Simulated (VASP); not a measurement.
# TiO2 (C2/c) in VASP: notebook

TiO2 is run at these levels: LDA; tasks: single point, relaxation of shape and atoms at fixed volume.

Program: VASP 6.6.1. These are calculated values, not measurements. Logs are shortened: lines on timing, memory, paths and dates and some standing lists are left out, and cuts for length are marked.

## (1) The cell of the first run

The typed cell holds 6 atoms: a = 3.781 Å, b = 3.781 Å, c = 5.592 Å, α = 109.72°, β = 109.72°, γ = 90.01°.

## (2) Single point, LDA

INCAR

```
PREC     = Accurate       # precision mode
ENCUT    = 600            # plane-wave cutoff, eV
EDIFF    = 1E-6           # SCF threshold, eV
ISMEAR   = 0              # smearing method
SIGMA    = 0.01           # smearing width, eV
LREAL    = False          # projectors in reciprocal space
LASPH    = True           # aspherical terms in the spheres
NELM     = 120            # most SCF steps
ALGO     = Normal         # electronic algorithm
ISIF     = 2              # what is computed and relaxed
LWAVE    = False          # write WAVECAR
LCHARG   = False          # write CHGCAR
NBANDS   = 33             # bands
GGA_COMPAT= False
```

KPOINTS

```
regular mesh
0
Gamma
  4 4 3
```

POSCAR

```
TiO2
1.0
    3.7812011331      0.0000371532     -0.0185501813
   -0.0008306733      3.7812010420     -0.0185501813
   -1.8627894659     -1.8632170452      4.9327142840
Ti O
2 4
Direct
    0.1252515673      0.8747484327      0.2500000000
    0.8747484327      0.1252515673      0.7500000000
    0.3283810278      0.0789575414      0.6570248516
    0.6716189722      0.9210424586      0.3429751484
    0.9210424586      0.6716189722      0.8429751484
    0.0789575414      0.3283810278      0.1570248516
```

Potentials or basis: VASP PAW LDA potentials, release 64 (Ti_sv, O).

The run is started by

```sh
> cat potpaw_LDA.64/Ti_sv/POTCAR potpaw_LDA.64/O/POTCAR > POTCAR
> mpirun -np 1 vasp_std > vasp.out
```

OUTCAR:

```text
PREC = Accurate
   ENCUT = 600
   EDIFF = 1E-6
   ISMEAR = 0
   LREAL = False
   LASPH = True
   NELM = 120
   ISIF = 2

 ion  position               nearest neighbor table
   1  0.125  0.875  0.250-   6 1.94   4 1.94   6 1.95   4 1.95   5 2.00   3 2.00
   2  0.875  0.125  0.750-   5 1.94   3 1.94   5 1.95   3 1.95   6 2.00   4 2.00
   3  0.328  0.079  0.657-   2 1.94   2 1.95   1 2.00
   4  0.672  0.921  0.343-   1 1.94   1 1.95   2 2.00
   5  0.921  0.672  0.843-   2 1.94   2 1.95   1 2.00
   6  0.079  0.328  0.157-   1 1.94   1 1.95   2 2.00

  LATTYP: Found a base centered monoclinic cell.
 ALAT       =     5.3469935047
 B/A-ratio  =     1.0001858042
 C/A-ratio  =     1.0458676518
 COS(beta)  =    -0.4772404858

  Lattice vectors:

 A1 = (   3.7812011331,   0.0000371532,  -0.0185501813)
 A2 = (  -0.0008306733,   3.7812010420,  -0.0185501813)
 A3 = (  -1.8627894659,  -1.8632170452,   4.9327142840)

Analysis of symmetry for initial positions (statically):
=====================================================================
 Subroutine PRICEL returns:
 Original cell was already a primitive cell.

 Routine SETGRP: Setting up the symmetry group for a
 base centered monoclinic supercell.

 Subroutine GETGRP returns: Found  4 space group operations
 (whereof  2 operations were pure point group operations)
 out of a pool of  4 trial point group operations.

The static configuration has the point symmetry S_2 .
 The point group associated with its full space group is C_2h.

Analysis of symmetry for dynamics (positions and initial velocities):
=====================================================================
 Subroutine PRICEL returns:
 Original cell was already a primitive cell.

 Routine SETGRP: Setting up the symmetry group for a
 base centered monoclinic supercell.

 Subroutine GETGRP returns: Found  4 space group operations
 (whereof  2 operations were pure point group operations)
 out of a pool of  4 trial point group operations.

The dynamic configuration has the point symmetry S_2 .
 The point group associated with its full space group is C_2h.

 Subroutine INISYM returns: Found  4 space group operations
 (whereof  2 operations are pure point group operations),
 and found     1 'primitive' translations

----------------------------------------------------------------------------------------

                                     Primitive cell

  volume of cell :      70.2640

  direct lattice vectors                    reciprocal lattice vectors
     3.781201133  0.000037153 -0.018550181     0.264958120  0.000550105  0.100266533
    -0.000830673  3.781201042 -0.018550181     0.000489294  0.264958239  0.100266533
    -1.862789466 -1.863217045  4.932714284     0.000998253  0.000998482  0.203482275

  length of vectors
     3.781246636  3.781246636  5.592247541     0.283295756  0.283295756  0.203487173

  position of ions in fractional coordinates (direct lattice)
     0.125251567  0.874748433  0.250000000
     0.874748433  0.125251567  0.750000000
     0.328381028  0.078957541  0.657024852
     0.671618972  0.921042459  0.342975148
     0.921042459  0.671618972  0.842975148
     0.078957541  0.328381028  0.157024852

  ion indices of the primitive-cell ions
   primitive index   ion index
                 1           1
                 2           2
                 3           3
                 4           4
                 5           5
                 6           6

----------------------------------------------------------------------------------------

 KPOINTS: regular mesh

Automatic generation of k-mesh.
 Grid dimensions read from file:
 generate k-points for:    4    4    3

 Generating k-lattice:

  Cartesian coordinates                     Fractional coordinates (reciprocal lattice)
     0.066239530  0.000137526  0.025066633     0.250000000 -0.000000000 -0.000000000
     0.000122323  0.066239560  0.025066633    -0.000000000  0.250000000  0.000000000
     0.000332751  0.000332827  0.067827425     0.000000000  0.000000000  0.333333333

  Length of vectors
     0.070823939  0.070823939  0.067829058

  Shift w.r.t. Gamma in fractional coordinates (k-lattice)
     0.000000000  0.000000000  0.000000000

 Subroutine IBZKPT returns following result:
 ===========================================

 Found     17 irreducible k-points:

 Following reciprocal coordinates:
            Coordinates               Weight
  0.000000  0.000000  0.000000      1.000000
  0.250000  0.000000 -0.000000      4.000000
  0.500000  0.000000 -0.000000      2.000000
  0.250000  0.250000 -0.000000      2.000000
  0.500000  0.250000 -0.000000      4.000000
 -0.250000  0.250000  0.000000      2.000000
[... 9 lines left out ...]
 -0.250000  0.500000  0.333333      4.000000
 -0.250000 -0.250000  0.333333      2.000000
   k-points           NKPTS =     17   k-points in BZ     NKDIM =     17   number of bands    NBANDS=     33
   number of dos      NEDOS =    301   number of ions     NIONS =      6
   total plane-waves  NPLWV =  43200
   dimension x,y,z NGX =    30 NGY =   30 NGZ =   48
   dimension x,y,z NGXF=    60 NGYF=   60 NGZF=   96
   ions per type =               2   4
   NGX,Y,Z   is equivalent  to a cutoff of  13.19, 13.19, 14.27 a.u.
   NGXF,Y,Z  is equivalent  to a cutoff of  26.38, 26.38, 28.54 a.u.
 SYSTEM =  unknown system
   PREC   = accura    normal or accurate (medium, high low for compatibility)
   ISTART =      0    job   : 0-new  1-cont  2-samecut
   ICHARG =      2    charge: 1-file 2-atom 10-const
   ISPIN  =      1    spin polarized calculation?
   LNONCOLLINEAR =      F non collinear calculations
   LSORBIT =      F    spin-orbit coupling
   LASPH  =      T    aspherical Exc in radial PAW
   ENCUT  =  600.0 eV  44.10 Ry    6.64 a.u.   7.55  7.55 11.17*2*pi/ulx,y,z
   NELM   =    120;   NELMIN=  2; NELMDL= -5     # of ELM steps
   EDIFF  = 0.1E-05   stopping-criterion for ELM
   LREAL  =      F    real-space projection
   EDIFFG = 0.1E-04   stopping-criterion for IOM
   NSW    =      0    number of steps for IOM
   IBRION =     -1    ionic relax: 0-MD 1-quasi-New 2-CG
   NFREE  =      0    steps in history (QN), initial steepest desc. (CG)
   ISIF   =      2    stress and relaxation
   ISYM   =      2    0-nonsym 1-usesym 2-fastsym
   POTIM  = 0.5000    time-step for ionic-motion
   TEBEG  =    0.0;   TEEND  =   0.0 temperature during run
   PSTRESS=    0.0 pullay stress
   NELECT =      48.0000    total number of electrons
   NUPDOWN=      -1.0000    fix difference up-down
   EMIN   =  10.00;   EMAX   =-10.00  energy-range for DOS
   EFERMI =   0.00;   METHOD = LEGACY
   ISMEAR =     0;   SIGMA  =   0.01  broadening in eV -4-tet -1-fermi 0-gaus
   EFERMI_NEDOS =   21; number of points for ismear=-14 and -15
   IALGO  =     38    algorithm
   IMIX   =      4    mixing-type and parameters
     AMIX     =   0.40;   BMIX     =  1.00
     AMIX_MAG =   1.60;   BMIX_MAG =  1.00
  volume/ion in A,a.u.               =      11.71        79.03
  Fermi-wavevector in a.u.,A,eV,Ry     =   1.441820  2.724644 28.284386  2.078844
  Thomas-Fermi vector in A             =   2.560409
   LORBIT       =      0    0 simple, 1 ext, 2 COOP (PROOUT), +10 PAW based schemes
   GGA     = CA    functional components
   LHFCALC =     F    Hartree Fock is set to
   AEXX    =    0.0000 exact exchange contribution
   IVDW    =     0    specifies the selected vdW correction
   LEPSILON=     F    determine dielectric tensor
   LRPA    =     F    only Hartree local field effects (RPA)
 non-spin polarized calculation
 Gauss-broadening in eV      SIGMA  =   0.01
  energy-cutoff  :      600.00
  volume of cell :       70.26
 maximum number of plane-waves:      2360
   NGX = 15   NGY = 15   NGZ = 23

 number of electron      48.0000009 magnetization

 Free energy of the ion-electron system (eV)
  ---------------------------------------------------
  ext. energy  EPLUGINS =         0.00000000
  ---------------------------------------------------
  free energy    TOTEN  =       -58.72274673 eV

  energy without entropy =      -58.72274673  energy(sigma->0) =      -58.72274673

 E-fermi :   2.7633     XC(G=0): -11.1694

 val. band max:        2.6857014915   @ k =   0.5000   0.5000  -0.0000
 cond. band min:       4.8622360702   @ k =   0.0000   0.0000   0.0000
 fundamental gap:      2.1765345787
 Fermi energy:         2.7632835304

 k-point     1 :       0.0000    0.0000    0.0000
  band No.  band energies     occupation
      1     -52.8992      2.00000
      2     -52.8474      2.00000
      3     -29.7424      2.00000
      4     -29.5120      2.00000
      5     -29.5118      2.00000
      6     -29.4515      2.00000
[... 25 lines left out ...]
     32       7.8937      0.00000
     33       8.1310      0.00000

 k-point     2 :       0.2500    0.0000   -0.0000
  band No.  band energies     occupation
      1     -52.8926      2.00000
      2     -52.8517      2.00000
      3     -29.7267      2.00000
      4     -29.5728      2.00000
      5     -29.5157      2.00000
      6     -29.4772      2.00000
[... 25 lines left out ...]
     32       8.6376      0.00000
     33       8.8352      0.00000

 k-point     3 :       0.5000    0.0000   -0.0000
  band No.  band energies     occupation
      1     -52.8838      2.00000
      2     -52.8580      2.00000
      3     -29.7092      2.00000
      4     -29.6350      2.00000
      5     -29.5187      2.00000
      6     -29.4918      2.00000
[... 25 lines left out ...]
     32       8.8433      0.00000
     33       9.1347      0.00000

 k-point     4 :       0.2500    0.2500   -0.0000
  band No.  band energies     occupation
      1     -52.8839      2.00000
      2     -52.8580      2.00000
      3     -29.7003      2.00000
      4     -29.6096      2.00000
      5     -29.5497      2.00000
      6     -29.4988      2.00000
[... 25 lines left out ...]
     32       9.0143      0.00000
     33       9.6628      0.00000

 k-point     5 :       0.5000    0.2500   -0.0000
  band No.  band energies     occupation
      1     -52.8789      2.00000
      2     -52.8606      2.00000
      3     -29.7098      2.00000
      4     -29.6479      2.00000
      5     -29.5533      2.00000
      6     -29.5268      2.00000
[... 352 lines left out ...]
 k-point    15 :       0.5000    0.5000    0.3333
  band No.  band energies     occupation
      1     -52.8685      2.00000
      2     -52.8685      2.00000
      3     -29.6956      2.00000
      4     -29.6954      2.00000
      5     -29.5628      2.00000
      6     -29.5625      2.00000
[... 25 lines left out ...]
     32       9.1001      0.00000
     33       9.8662      0.00000

 k-point    16 :      -0.2500    0.5000    0.3333
  band No.  band energies     occupation
      1     -52.8789      2.00000
      2     -52.8606      2.00000
      3     -29.7117      2.00000
      4     -29.6446      2.00000
      5     -29.5514      2.00000
      6     -29.5308      2.00000
[... 25 lines left out ...]
     32       9.1574      0.00000
     33       9.7040      0.00000

 k-point    17 :      -0.2500   -0.2500    0.3333
  band No.  band energies     occupation
      1     -52.8886      2.00000
      2     -52.8532      2.00000
      3     -29.7287      2.00000
      4     -29.5953      2.00000
      5     -29.5445      2.00000
      6     -29.5013      2.00000
[... 25 lines left out ...]
     32       9.2093      0.00000
     33       9.5887      0.00000

------------------------ aborting loop because EDIFF is reached ----------------------------------------

  FORCE on cell =-STRESS in cart. coord.  units (eV):
  Direction    XX          YY          ZZ          XY          YZ          ZX
  --------------------------------------------------------------------------------------
  -------------------------------------------------------------------------------------
  Total       -4.4089077     -4.4089055     -4.3895767      0.0047994     -0.0103687     -0.0103662
  in kB     -100.5329949   -100.5329447   -100.0922063      0.1094372     -0.2364304     -0.2363734
  external PRESSURE =    -100.3860486 kB  Pullay stress =       0.0000000 kB

 VOLUME and BASIS-vectors are now :
 -----------------------------------------------------------------------------
  energy-cutoff  :      600.00
  volume of cell :       70.26
      direct lattice vectors                 reciprocal lattice vectors
     3.781201133  0.000037153 -0.018550181     0.264958120  0.000550105  0.100266533
    -0.000830673  3.781201042 -0.018550181     0.000489294  0.264958239  0.100266533
    -1.862789466 -1.863217045  4.932714284     0.000998253  0.000998482  0.203482275

 POSITION                                       TOTAL-FORCE (eV/Angst)
 -----------------------------------------------------------------------------------
      0.00718      2.84180      1.21463        -0.000804      0.000804      0.000000
      1.91040     -0.92378      3.68099         0.000804     -0.000804      0.000000
      0.01771     -0.92561      3.23336         0.000070     -0.000395      0.024038
      1.89987      2.84363      1.66225        -0.000070      0.000395     -0.024038
      1.91180      0.96891      4.12861         0.000395     -0.000070     -0.024038
      0.00578      0.94911      0.76700        -0.000395      0.000070      0.024038
 -----------------------------------------------------------------------------------
    total drift:                               -0.000000     -0.000000      0.000000

  FREE ENERGIE OF THE ION-ELECTRON SYSTEM (eV)
  ---------------------------------------------------
  free  energy   TOTEN  =       -58.7227467295 eV

  energy  without entropy=      -58.7227467295  energy(sigma->0) =      -58.72274673
```

Run time: 84 s. Hardware: 1 thread of Intel Xeon 8481C, shared host; peak memory 0.18 GiB.

What came out:

```
Free energy            : -58.7227 eV
Pressure               : -10.0 GPa
Largest force          : 0.024 eV/Å
Band gap on the k mesh : 2.18 eV (least direct gap 2.35 eV)
```

Forces in eV/Å, atoms in the order of the input:
```
Ti  -0.001  0.001  0.000
Ti   0.001 -0.001  0.000
O    0.000  0.000  0.024
O    0.000  0.000 -0.024
O    0.000  0.000 -0.024
O    0.000  0.000  0.024
```

Levels at points of the mesh, in eV from the valence-band top:
```tsv
k point	band 21	band 22	band 23	band 24	band 25	band 26	band 27	band 28
(0.00, 0.00, 0.00)	-0.71	-0.71	-0.28	-0.28	2.18	2.83	4.17	4.17
(0.50, 0.00, 0.00)	-1.80	-0.76	-0.71	-0.55	3.27	3.53	3.54	3.64
(0.50, 0.50, 0.00)	-1.85	-1.84	0.00	0.00	3.21	3.21	3.72	3.73
```

Caveat: the k points lie up to 0.44 Å⁻¹ apart. A k mesh can miss the band edges.

## (3) Relaxation of shape and atoms at fixed volume, LDA

INCAR

```
SYSTEM = TiO2
ALGO     = Normal         ! electronic algorithm
EDIFF    = 1E-7           ! SCF threshold, eV
EDIFFG   = -0.01          ! ionic threshold
ENCUT    = 600            ! plane-wave cutoff, eV
GGA      = CA             ! functional
GGA_COMPAT= .FALSE.      
IBRION   = 2              ! ionic algorithm
ISIF     = 4              ! what is computed and relaxed
ISMEAR   = 0              ! smearing method
LASPH    = .TRUE.         ! aspherical terms in the spheres
LCHARG   = .FALSE.        ! write CHGCAR
LREAL    = .FALSE.        ! projectors in reciprocal space
LWAVE    = .FALSE.        ! write WAVECAR
NELM     = 120            ! most SCF steps
NELMIN   = 4            
NSW      = 100            ! ionic steps
PREC     = Accurate       ! precision mode
SIGMA    = 0.01           ! smearing width, eV
```

KPOINTS

```
k-points
0
G
  4 4 3
  0 0 0
```

POSCAR

```
TiO2
1.0
    3.8273490000      0.0000000000      0.0000000000
   -0.0008784179      3.8273488992      0.0000000000
   -1.8619738737     -1.8624012659      4.7966369089
Ti O
2 4
Direct
    0.1341100000      0.8658900000      0.2500000000
    0.8658900000      0.1341100000      0.7500000000
    0.3312210000      0.0887550000      0.6671490000
    0.6687790000      0.9112450000      0.3328510000
    0.9112450000      0.6687790000      0.8328510000
    0.0887550000      0.3312210000      0.1671490000
```

Potentials or basis: VASP PAW LDA potentials, release 64 (Ti_sv, O).

The run is started by

```sh
> cat potpaw_LDA.64/Ti_sv/POTCAR potpaw_LDA.64/O/POTCAR > POTCAR
> mpirun -np 1 vasp_std > vasp.out
```

It took 5.7 min on 1 thread of Intel Xeon 8481C, shared host; peak memory 0.19 GiB.

It converged, with:

```yaml
Free_energy: -58.7229 eV
Energy_gained_by_relaxing: 6.0 meV/atom
Ionic_steps: 14
Pressure_after_relaxing: -10.1 GPa
Largest_force_after_relaxing: 0.010 eV/Å
Band_gap_on_the_k_mesh: 2.16 eV (least direct gap 2.35 eV)
```

Forces on the atoms (eV/Å):
```
Ti   0.002 -0.002  0.000
Ti  -0.002  0.002  0.000
O    0.001 -0.009  0.001
O   -0.001  0.009 -0.001
O    0.009 -0.001 -0.001
O   -0.009  0.001  0.001
```

The path:
```
step  energy change (eV)  largest force (eV/Å)  pressure (GPa)  volume (Å³)
   1              0.0000                0.3082          -12.12        70.26
   2             -0.0139                0.1145          -11.34        70.26
   3             -0.0167                0.0521          -10.76        70.26
   4             -0.0271                0.0646          -10.49        70.26
   5             -0.0330                0.0809          -10.01        70.26
   6             -0.0330                0.0798          -10.04        70.26
   7             -0.0342                0.0599          -10.07        70.26
   8             -0.0346                0.0391          -10.08        70.26
   9             -0.0351                0.0243          -10.07        70.26
  10             -0.0351                0.0209          -10.07        70.26
  11             -0.0355                0.0147          -10.09        70.26
  12             -0.0358                0.0107          -10.14        70.26
  13             -0.0358                0.0106          -10.14        70.26
  14             -0.0358                0.0096          -10.14        70.26
```

Final structure:
```
Ti O
1.0
     3.78308    0.00015   -0.01790
    -0.00072    3.78308   -0.01790
    -1.86270   -1.86313    4.92718
Ti O
2 4
Cartesian
  0.0068 2.8442 1.2139
  1.9128 -0.9241 3.6775
  0.0176 -0.9199 3.2326
  1.9021 2.8400 1.6588
  1.9083 0.9712 4.1224
  0.0114 0.9489 0.7690
```

Levels at points of the mesh, in eV from the valence-band top:
| k point | band 22 | band 23 | band 24 | band 25 | band 26 | band 27 |
| --- | --- | --- | --- | --- | --- | --- |
| (0.00, 0.00, 0.00) | -0.71 | -0.30 | -0.30 | 2.16 | 2.81 | 4.15 |
| (0.50, 0.00, 0.00) | -0.78 | -0.72 | -0.56 | 3.24 | 3.52 | 3.53 |
| (0.50, 0.50, 0.00) | -1.84 | -0.01 | 0.00 | 3.19 | 3.20 | 3.70 |

Caveat: the k points lie up to 0.44 Å⁻¹ apart in the final cell. A k mesh can miss the band edges.
